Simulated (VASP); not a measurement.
# CoPtO2 (R-3m) in VASP: notebook, part 2 of 2

VASP 6.6.1. Earlier steps stand in the parts before.

## Step 5: Relaxation of shape and atoms at fixed volume, PBEsol (9.78 Å³/atom)

INCAR reads:

```
SYSTEM = CoPtO2
  PREC = Accurate
  ENCUT = 600
  EDIFF = 1E-6
  ISMEAR = 0
  SIGMA = 0.1
  LREAL = .FALSE.
  LASPH = .TRUE.
  NELM = 60
  ALGO = Normal
  ISIF = 4
  LWAVE = .FALSE.
  LCHARG = .FALSE.
  GGA = PS
  IBRION = 2
  NSW = 50
  EDIFFG = -0.01
```

KPOINTS reads:

```
regular mesh
0
G
  18 18 18
  0 0 0
```

POSCAR reads:

```
CoPtO2
1.0
    1.3908977467      0.8030351884      5.8392845179
   -1.3908977467      0.8030351884      5.8392845179
    0.0000000000     -1.6060703769      5.8392845179
Co Pt O
1 1 2
Direct
    0.5000000000      0.5000000000      0.5000000000
    0.0000000000      0.0000000000      0.0000000000
    0.8877632707      0.8877632707      0.8877632707
    0.1122367293      0.1122367293      0.1122367293
```

Potentials or basis: VASP PAW PBE potentials, release 64 (Co, Pt, O).

Launch:

```sh
$ cat potpaw_PBE.64/Co/POTCAR potpaw_PBE.64/Pt/POTCAR potpaw_PBE.64/O/POTCAR > POTCAR
$ mpirun -np 1 vasp_std > vasp.out
```

OUTCAR:

```text
SYSTEM = CoPtO2
   PREC = Accurate
   ENCUT = 600
   EDIFF = 1E-6
   ISMEAR = 0
   LREAL = .FALSE.
   LASPH = .TRUE.
   NELM = 60
   ISIF = 4
   GGA = PS
   IBRION = 2
   NSW = 50
   EDIFFG = -0.01

 ion  position               nearest neighbor table
   1  0.500  0.500  0.500-   4 1.87   3 1.87   4 1.87   4 1.87   3 1.87   3 1.87
   2  0.000  0.000  0.000-   3 1.97   4 1.97
   3  0.888  0.888  0.888-   1 1.87   1 1.87   1 1.87   2 1.97
   4  0.112  0.112  0.112-   1 1.87   1 1.87   1 1.87   2 1.97

  LATTYP: Found a trigonal (rhomboedric) cell.
 ALAT       =     6.0561296004
 COS(alpha) =     0.8945054359

  Lattice vectors:

[... 334 lines left out ...]

 number of electron      31.0000002 magnetization

 Free energy of the ion-electron system (eV)
  ---------------------------------------------------
  ext. energy  EPLUGINS =         0.00000000
  ---------------------------------------------------
  free energy    TOTEN  =       -28.71731407 eV

  energy without entropy =      -28.71449484  energy(sigma->0) =      -28.71590445

 E-fermi :   9.3986     XC(G=0): -13.2154

 val. band max:        9.3651444867   @ k =  -0.3333  -0.3333   0.1111
 cond. band min:       9.5080048768   @ k =  -0.2778  -0.2778   0.2222
 fundamental gap:      0.1428603901
 Fermi energy:         9.3985980559

 k-point     1 :       0.0000    0.0000    0.0000
  band No.  band energies     occupation
      1     -12.6825      2.00000
      2     -10.6145      2.00000
      3      -0.8915      2.00000
      4       1.8195      2.00000
      5       2.4706      2.00000
      6       2.4706      2.00000
[... 505 lines left out ...]
      6       2.8547      2.00000
[... 11 lines left out ...]
     18      10.8186      0.00000
     19      12.9010      0.00000

 [... further k-points ...]
[... 5 lines left out ...]
  --------------------------------------------------------------------------------------
  -------------------------------------------------------------------------------------
  Total        2.0500380      2.0500380      2.0412173      0.0000000     -0.0000000      0.0000000
  in kB       83.9328210     83.9328210     83.5716829      0.0000000     -0.0000000      0.0000000
  external PRESSURE =      83.8124416 kB  Pullay stress =       0.0000000 kB
[... 19 lines left out ...]
  FREE ENERGIE OF THE ION-ELECTRON SYSTEM (eV)
  ---------------------------------------------------
  free  energy   TOTEN  =       -28.7173140653 eV

  energy  without entropy=      -28.7144948363  energy(sigma->0) =      -28.71590445

 reached required accuracy - stopping structural energy minimisation
```

OSZICAR:

```text
N       E                     dE             d eps       ncg     rms          rms(c)
DAV:   1     0.284911966787E+03    0.28491E+03   -0.17326E+04 22200   0.204E+03
DAV:   2    -0.268041675863E+01   -0.28759E+03   -0.27058E+03 23516   0.440E+02
DAV:   3    -0.326567340740E+02   -0.29976E+02   -0.28444E+02 25605   0.154E+02
[... 43 lines left out ...]
DAV:   1    -0.287172867597E+02   -0.47333E-04   -0.29992E-02 22040   0.145E+00    0.749E-02
DAV:   2    -0.287173331782E+02   -0.46418E-04   -0.67659E-04 26963   0.334E-01    0.619E-02
DAV:   3    -0.287173237756E+02    0.94026E-05   -0.92767E-05 25535   0.271E-01    0.405E-02
DAV:   4    -0.287173148541E+02    0.89215E-05   -0.23217E-05 28198   0.138E-01    0.188E-02
DAV:   5    -0.287173140653E+02    0.78881E-06   -0.25854E-06 15129   0.358E-02
   5 F= -.28717314E+02 E0= -.28715904E+02  d E =-.581544E-03
```

Wall time 47 min (1 thread of Intel Xeon 6975P-C (Granite Rapids), shared host); peak memory 0.86 GiB.

What came out:

| Quantity | Value |
| --- | --- |
| Free energy | -28.7173 eV |
| Energy gained by relaxing | 0.8 meV/atom |
| Ionic steps | 5 |
| Pressure after relaxing | 8.4 GPa |
| Band gap on the k mesh | zero (an odd number of electrons rules out a gap without spin polarisation) |

The path:
```csv
step,energy change (eV),largest force (eV/Å),pressure (GPa),volume (Å³)
1,0.0000,0.0368,9.09,39.13
2,-0.0021,0.1657,8.29,39.13
3,-0.0025,0.1307,8.54,39.13
4,-0.0030,0.0463,8.36,39.13
5,-0.0031,0.0000,8.38,39.13
```

Final structure:
```cif
data_structure
_symmetry_space_group_name_H-M 'P 1'
_symmetry_Int_Tables_number 1
_cell_length_a 6.0898
_cell_length_b 6.0898
_cell_length_c 6.0898
_cell_angle_alpha 26.322
_cell_angle_beta 26.322
_cell_angle_gamma 26.322
_cell_volume 39.13
loop_
_atom_site_label
_atom_site_type_symbol
_atom_site_fract_x
_atom_site_fract_y
_atom_site_fract_z
_atom_site_occupancy
Co1 Co 0.50000 0.50000 0.50000 1
Pt1 Pt 0.00000 0.00000 0.00000 1
O1 O 0.88810 0.88810 0.88810 1
O2 O 0.11190 0.11190 0.11190 1
```

Caveat: the PAW data sets were made with another functional, which shifts forces and pressure a little; spin-orbit coupling is left out, which moves the levels of the heavy elements; an odd number of electrons without spin polarisation forces a metal; a magnetic or distorted state may lie lower; the run has no spin polarisation; semilocal functionals often make such compounds metallic where correlation or magnetic order opens a gap, which also shifts bond lengths.

## Step 6: Summary

```tsv
task	cell	k mesh	cutoff (eV)	gap on the mesh (eV)	pressure (GPa)
single point	a = 2.698, b = 2.698, c = 18.121 Å, angles 90.0, 90.0, 120.0°, 12 atoms, atomic positions A	12 × 12 × 2	520	none	15.5
single point	a = 2.698, b = 2.698, c = 18.137 Å, angles 90.0, 90.0, 120.0°, 12 atoms, atomic positions B	12 × 12 × 2	520	none	14.5
single point	a = 2.754, b = 2.754, c = 17.923 Å, angles 90.0, 90.0, 120.0°, 12 atoms, atomic positions A	12 × 12 × 2	520	none	6.5
relaxation of shape and atoms at fixed volume	relaxed from a = 6.056 Å, angles 26.6°, 4 atoms, atomic positions C	18 × 18 × 18	600	none	8.4
```

Alike in all rows: level PBEsol; potentials or basis VASP PAW PBE potentials, release 64 (Co, Pt, O); no spin polarisation; smearing gaussian 0.1 eV.

Caveats: the PAW data sets were made with another functional, which shifts forces and pressure a little; spin-orbit coupling is left out, which moves the levels of the heavy elements; an odd number of electrons without spin polarisation forces a metal; a magnetic or distorted state may lie lower; the run has no spin polarisation; semilocal functionals often make such compounds metallic where correlation or magnetic order opens a gap, which also shifts bond lengths; the stress differs along the axes, from 1 to 23 GPa (at least some runs).

Absolute energies hang on the potentials; compare differences alone.

The gap in the log of VASP goes by the Fermi energy; the results here count the filled bands.